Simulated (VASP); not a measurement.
# Rh in VASP: single point with PBE

Aim: the single point of Rh with PBE.

Program: VASP 6.6.1. These are calculated values, not measurements. Logs are shortened: lines on timing, memory, paths and dates and some standing lists are left out, and cuts for length are marked.

**1. The cell of the first run**

The cell holds a slab with vacuum, 12 atoms: a = 5.416 Å, b = 5.416 Å, c = 20.422 Å, α = 90.00°, β = 90.00°, γ = 120.00°.

**2. Single point, PBE**

Contents of INCAR:

```
SYSTEM = Rh
ALGO     = Normal         ! electronic algorithm
DIPOL    = 0.5 0.5 0.497
EDIFF    = 1E-6           ! SCF threshold, eV
ENCUT    = 520            ! plane-wave cutoff, eV
GGA      = PE             ! functional
IDIPOL   = 3            
ISIF     = 2              ! what is computed and relaxed
ISMEAR   = 0              ! smearing method
LASPH    = .TRUE.         ! aspherical terms in the spheres
LCHARG   = .FALSE.        ! write CHGCAR
LDIPOL   = .TRUE.       
LREAL    = .FALSE.        ! projectors in reciprocal space
LWAVE    = .FALSE.        ! write WAVECAR
NBANDS   = 102            ! bands
NELM     = 60             ! most SCF steps
PREC     = Accurate       ! precision mode
SIGMA    = 0.1            ! smearing width, eV
```

Contents of KPOINTS:

```
k-points
0
G
  4 4 1
  0 0 0
```

Contents of POSCAR:

```
Rh
1.0
    5.4163401145      0.0000000000      0.0000000000
   -2.7081700572      4.6906881347      0.0000000000
    0.0000000000      0.0000000000     20.4224231846
Rh
12
Direct
    0.3333333333      0.1666666667      0.3917262867
    0.3333333333      0.6666666667      0.3917262867
    0.8333333333      0.1666666667      0.3917262867
    0.8333333333      0.6666666667      0.3917262867
    0.6666666667      0.3333333333      0.4970913540
    0.6666666667      0.8333333333      0.4970913540
    0.1666666667      0.3333333333      0.4970913540
    0.1666666667      0.8333333333      0.4970913540
    0.0000000000      0.5000000000      0.6024289898
    0.0000000000      0.0000000000      0.6024289898
    0.5000000000      0.5000000000      0.6024289898
    0.5000000000      0.0000000000      0.6024289898
```

Potentials or basis: VASP PAW PBE potentials, release 64 (Rh_pv).

Run with:

```bash
> cat potpaw_PBE.64/Rh_pv/POTCAR > POTCAR
> mpirun -np 1 vasp_std > vasp.out
```

OUTCAR:

```text
SYSTEM = Rh
   EDIFF = 1E-6
   ENCUT = 520
   GGA = PE
   ISIF = 2
   ISMEAR = 0
   LASPH = .TRUE.
   LREAL = .FALSE.
   NELM = 60
   PREC = Accurate

 ion  position               nearest neighbor table
   1  0.333  0.167  0.392-   7 2.66   8 2.66   5 2.66   2 2.71   2 2.71   3 2.71   3 2.71   4 2.71
                             4 2.71
   2  0.333  0.667  0.392-   8 2.66   7 2.66   6 2.66   1 2.71   1 2.71   4 2.71   4 2.71   3 2.71
                             3 2.71
   3  0.833  0.167  0.392-   5 2.66   6 2.66   7 2.66   4 2.71   4 2.71   1 2.71   1 2.71   2 2.71
                             2 2.71
   4  0.833  0.667  0.392-   6 2.66   5 2.66   8 2.66   3 2.71   3 2.71   2 2.71   2 2.71   1 2.71
                             1 2.71
   5  0.667  0.333  0.497-  12 2.66   9 2.66  11 2.66   3 2.66   4 2.66   1 2.66   6 2.71   6 2.71
                             7 2.71   7 2.71   8 2.71   8 2.71
   6  0.667  0.833  0.497-  11 2.66  10 2.66  12 2.66   4 2.66   3 2.66   2 2.66   5 2.71   5 2.71
                             8 2.71   8 2.71   7 2.71   7 2.71
   7  0.167  0.333  0.497-  10 2.66  11 2.66   9 2.66   1 2.66   2 2.66   3 2.66   8 2.71   8 2.71
                             5 2.71   5 2.71   6 2.71   6 2.71
   8  0.167  0.833  0.497-   9 2.66  12 2.66  10 2.66   2 2.66   1 2.66   4 2.66   7 2.71   7 2.71
                             6 2.71   6 2.71   5 2.71   5 2.71
   9  0.000  0.500  0.602-   8 2.66   5 2.66   7 2.66  10 2.71  10 2.71  11 2.71  11 2.71  12 2.71
[... 14 lines left out ...]
 A1 = (   5.4163401145,   0.0000000000,   0.0000000000)
 A2 = (  -2.7081700572,   4.6906881347,   0.0000000000)
 A3 = (   0.0000000000,   0.0000000000,  20.4224231846)

Analysis of symmetry for initial positions (statically):
=====================================================================
 Subroutine PRICEL returns following result:

  LATTYP: Found a hexagonal cell.
 ALAT       =     2.7081700572
 C/A-ratio  =     7.5410416454

  Lattice vectors:

 A1 = (   2.7081700572,   0.0000000000,   0.0000000000)
 A2 = (  -1.3540850286,   2.3453440674,   0.0000000000)
 A3 = (   0.0000000000,   0.0000000000,  20.4224231846)

   4 primitive cells build up your supercell.

 Routine SETGRP: Setting up the symmetry group for a
 hexagonal supercell.

 Subroutine GETGRP returns: Found  6 space group operations
 (whereof  6 operations were pure point group operations)
 out of a pool of 24 trial point group operations.

The static configuration has the point symmetry C_3v.

Analysis of symmetry for dynamics (positions and initial velocities):
=====================================================================
 Subroutine PRICEL returns following result:

  LATTYP: Found a hexagonal cell.
 ALAT       =     2.7081700572
 C/A-ratio  =     7.5410416454

  Lattice vectors:

 A1 = (   2.7081700572,   0.0000000000,   0.0000000000)
 A2 = (  -1.3540850286,   2.3453440674,   0.0000000000)
 A3 = (   0.0000000000,   0.0000000000,  20.4224231846)

   4 primitive cells build up your supercell.

 Routine SETGRP: Setting up the symmetry group for a
 hexagonal supercell.

 Subroutine GETGRP returns: Found  6 space group operations
 (whereof  6 operations were pure point group operations)
 out of a pool of 24 trial point group operations.

The dynamic configuration has the point symmetry C_3v.

 Subroutine INISYM returns: Found  6 space group operations
 (whereof  6 operations are pure point group operations),
 and found     4 'primitive' translations

----------------------------------------------------------------------------------------

                                     Primitive cell

  volume of cell :     129.7149

  direct lattice vectors                    reciprocal lattice vectors
     2.708170057  0.000000000  0.000000000     0.369253030  0.213188336  0.000000000
    -1.354085029  2.345344067  0.000000000     0.000000000  0.426376673  0.000000000
     0.000000000  0.000000000 20.422423185     0.000000000  0.000000000  0.048965786

  length of vectors
     2.708170057  2.708170057 20.422423185     0.426376673  0.426376673  0.048965786

  position of ions in fractional coordinates (direct lattice)
     0.666666667  0.333333333  0.391726287
     0.333333333  0.666666667  0.497091354
     0.000000000  0.000000000  0.602428990

  ion indices of the primitive-cell ions
   primitive index   ion index
                 1           1
                 2           7
                 3          12

----------------------------------------------------------------------------------------

 KPOINTS: k-points

Automatic generation of k-mesh.
 Grid dimensions read from file:
 generate k-points for:    4    4    1

 Generating k-lattice:

  Cartesian coordinates                     Fractional coordinates (reciprocal lattice)
     0.046156629  0.026648542  0.000000000     0.250000000  0.000000000  0.000000000
     0.000000000  0.053297084  0.000000000     0.000000000  0.250000000  0.000000000
     0.000000000  0.000000000  0.048965786     0.000000000  0.000000000  1.000000000

  Length of vectors
     0.053297084  0.053297084  0.048965786

  Shift w.r.t. Gamma in fractional coordinates (k-lattice)
     0.000000000  0.000000000  0.000000000

 Subroutine IBZKPT returns following result:
 ===========================================

 Found      4 irreducible k-points:

 Following reciprocal coordinates:
            Coordinates               Weight
  0.000000  0.000000  0.000000      1.000000
  0.250000 -0.000000  0.000000      6.000000
  0.500000 -0.000000  0.000000      3.000000
  0.250000  0.250000  0.000000      6.000000
   k-points           NKPTS =      4   k-points in BZ     NKDIM =      4   number of bands    NBANDS=    102
   number of dos      NEDOS =    301   number of ions     NIONS =     12
   total plane-waves  NPLWV = 256000
   dimension x,y,z NGX =    40 NGY =   40 NGZ =  160
   dimension x,y,z NGXF=    80 NGYF=   80 NGZF=  320
   ions per type =              12
   NGX,Y,Z   is equivalent  to a cutoff of  12.28, 12.28, 13.02 a.u.
   NGXF,Y,Z  is equivalent  to a cutoff of  24.55, 24.55, 26.05 a.u.
 SYSTEM =  Rh
   PREC   = accura    normal or accurate (medium, high low for compatibility)
   ISTART =      0    job   : 0-new  1-cont  2-samecut
   ICHARG =      2    charge: 1-file 2-atom 10-const
   ISPIN  =      1    spin polarized calculation?
   LNONCOLLINEAR =      F non collinear calculations
   LSORBIT =      F    spin-orbit coupling
   LASPH  =      T    aspherical Exc in radial PAW
   ENCUT  =  520.0 eV  38.22 Ry    6.18 a.u.  10.07 10.07 37.97*2*pi/ulx,y,z
   NELM   =     60;   NELMIN=  2; NELMDL= -5     # of ELM steps
   EDIFF  = 0.1E-05   stopping-criterion for ELM
   LREAL  =      F    real-space projection
   EDIFFG = 0.1E-04   stopping-criterion for IOM
   NSW    =      0    number of steps for IOM
   IBRION =     -1    ionic relax: 0-MD 1-quasi-New 2-CG
   NFREE  =      0    steps in history (QN), initial steepest desc. (CG)
   ISIF   =      2    stress and relaxation
   ISYM   =      2    0-nonsym 1-usesym 2-fastsym
   POTIM  = 0.5000    time-step for ionic-motion
   TEBEG  =    0.0;   TEEND  =   0.0 temperature during run
   PSTRESS=    0.0 pullay stress
   NELECT =     180.0000    total number of electrons
   NUPDOWN=      -1.0000    fix difference up-down
   EMIN   =  10.00;   EMAX   =-10.00  energy-range for DOS
   EFERMI =   0.00;   METHOD = LEGACY
   ISMEAR =     0;   SIGMA  =   0.10  broadening in eV -4-tet -1-fermi 0-gaus
   EFERMI_NEDOS =   21; number of points for ismear=-14 and -15
   IALGO  =     38    algorithm
   IMIX   =      4    mixing-type and parameters
     AMIX     =   0.40;   BMIX     =  1.00
     AMIX_MAG =   1.60;   BMIX_MAG =  1.00
  volume/ion in A,a.u.               =      43.24       291.79
  Fermi-wavevector in a.u.,A,eV,Ry     =   1.150312  2.173775 18.003478  1.323218
  Thomas-Fermi vector in A             =   2.286977
   LORBIT       =      0    0 simple, 1 ext, 2 COOP (PROOUT), +10 PAW based schemes
   GGA     = PE    functional components
   LHFCALC =     F    Hartree Fock is set to
   AEXX    =    0.0000 exact exchange contribution
   IVDW    =     0    specifies the selected vdW correction
   LEPSILON=     F    determine dielectric tensor
   LRPA    =     F    only Hartree local field effects (RPA)
 non-spin polarized calculation
 Gauss-broadening in eV      SIGMA  =   0.10
  energy-cutoff  :      520.00
  volume of cell :      518.86
 maximum number of plane-waves:     14006
   NGX = 21   NGY = 21   NGZ = 75

 dipolmoment           0.000000      0.000000      0.000035 electrons x Angstroem

 number of electron     180.0000005 magnetization

 dipolmoment           0.000000      0.000000     -0.000015 electrons x Angstroem

 Free energy of the ion-electron system (eV)
  ---------------------------------------------------
  ext. energy  EPLUGINS =         0.00000000
  ---------------------------------------------------
  free energy    TOTEN  =       -80.71274493 eV

  energy without entropy =      -80.57348437  energy(sigma->0) =      -80.64311465

 E-fermi :   0.3491     XC(G=0):  -5.3998

 val. band max:        0.3207249167   @ k =   0.2500  -0.0000   0.0000
 cond. band min:       0.3724872070   @ k =   0.2500   0.2500   0.0000
 fundamental gap:      0.0517622903
 Fermi energy:         0.3490745370

 k-point     1 :       0.0000    0.0000    0.0000
  band No.  band energies     occupation
      1     -46.6908      2.00000
      2     -46.6908      2.00000
      3     -46.6908      2.00000
      4     -46.6575      2.00000
      5     -46.5821      2.00000
      6     -46.5821      2.00000
[... 409 lines left out ...]
    101       1.6149      0.00000
    102       1.6149      0.00000

------------------------ aborting loop because EDIFF is reached ----------------------------------------

 vacuum level on the upper side and lower side of the slab       (xc-potential included)        -0.096        -0.097

  FORCE on cell =-STRESS in cart. coord.  units (eV):
  Direction    XX          YY          ZZ          XY          YZ          ZX
  --------------------------------------------------------------------------------------
  -------------------------------------------------------------------------------------
  Total       -7.2009676     -7.2009676      0.1511187     -0.0000000     -0.0000000     -0.0000000
  in kB      -22.2357447    -22.2357447      0.4666367     -0.0000000     -0.0000000     -0.0000000
  external PRESSURE =     -14.6682843 kB  Pullay stress =       0.0000000 kB

 VOLUME and BASIS-vectors are now :
 -----------------------------------------------------------------------------
  energy-cutoff  :      520.00
  volume of cell :      518.86
      direct lattice vectors                 reciprocal lattice vectors
     5.416340114  0.000000000  0.000000000     0.184626515  0.106594168  0.000000000
    -2.708170057  4.690688135  0.000000000     0.000000000  0.213188336  0.000000000
     0.000000000  0.000000000 20.422423185     0.000000000  0.000000000  0.048965786

 POSITION                                       TOTAL-FORCE (eV/Angst)
 -----------------------------------------------------------------------------------
      1.35409      0.78178      8.00000        -0.000000     -0.000000     -0.012776
     -0.00000      3.12713      8.00000        -0.000000      0.000000     -0.012776
      4.06226      0.78178      8.00000        -0.000000      0.000000     -0.012776
      2.70817      3.12713      8.00000        -0.000000      0.000000     -0.012776
      2.70817      1.56356     10.15181        -0.000000     -0.000000     -0.003715
      1.35409      3.90891     10.15181         0.000000     -0.000000     -0.003715
      0.00000      1.56356     10.15181        -0.000000     -0.000000     -0.003715
     -1.35409      3.90891     10.15181         0.000000     -0.000000     -0.003715
     -1.35409      2.34534     12.30306         0.000000      0.000000      0.016490
      0.00000      0.00000     12.30306         0.000000      0.000000      0.016490
      1.35409      2.34534     12.30306         0.000000      0.000000      0.016490
      2.70817      0.00000     12.30306         0.000000      0.000000      0.016490
 -----------------------------------------------------------------------------------
    total drift:                               -0.000000     -0.000000     -0.002271

  FREE ENERGIE OF THE ION-ELECTRON SYSTEM (eV)
  ---------------------------------------------------
  free  energy   TOTEN  =       -80.7127449323 eV

  energy  without entropy=      -80.5734843691  energy(sigma->0) =      -80.64311465

 vacuum level on the upper side and lower side of the slab         5.359         5.359
```

Wall time 4.8 min (1 thread of Intel Xeon 6975P-C (Granite Rapids), shared host); peak memory 0.61 GiB.

Results:

* Free energy: -80.7127 eV
* Largest force: 0.016 eV/Å
* Band gap on the k mesh: zero (bands 90 and 91 overlap by 0.75 eV)

Forces in eV/Å, atoms in the order of the input:
```
Rh   0.000  0.000 -0.013
Rh   0.000  0.000 -0.013
Rh   0.000  0.000 -0.013
Rh   0.000  0.000 -0.013
Rh   0.000  0.000 -0.004
Rh   0.000  0.000 -0.004
Rh   0.000  0.000 -0.004
Rh   0.000  0.000 -0.004
Rh   0.000  0.000  0.016
Rh   0.000  0.000  0.016
Rh   0.000  0.000  0.016
Rh   0.000  0.000  0.016
```

Levels at points of the mesh, in eV from the Fermi level:
| k point | band 87 | band 88 | band 89 | band 90 | band 91 | band 92 | band 93 | band 94 |
| --- | --- | --- | --- | --- | --- | --- | --- | --- |
| (0.00, 0.00, 0.00) | 0.26 | 0.26 | 0.39 | 0.39 | 0.56 | 0.56 | 0.56 | 0.87 |
| (0.50, 0.00, 0.00) | -0.84 | -0.84 | -0.40 | -0.40 | -0.35 | -0.35 | -0.03 | -0.03 |

The gap in the log of VASP goes by the Fermi energy; the results here count the filled bands.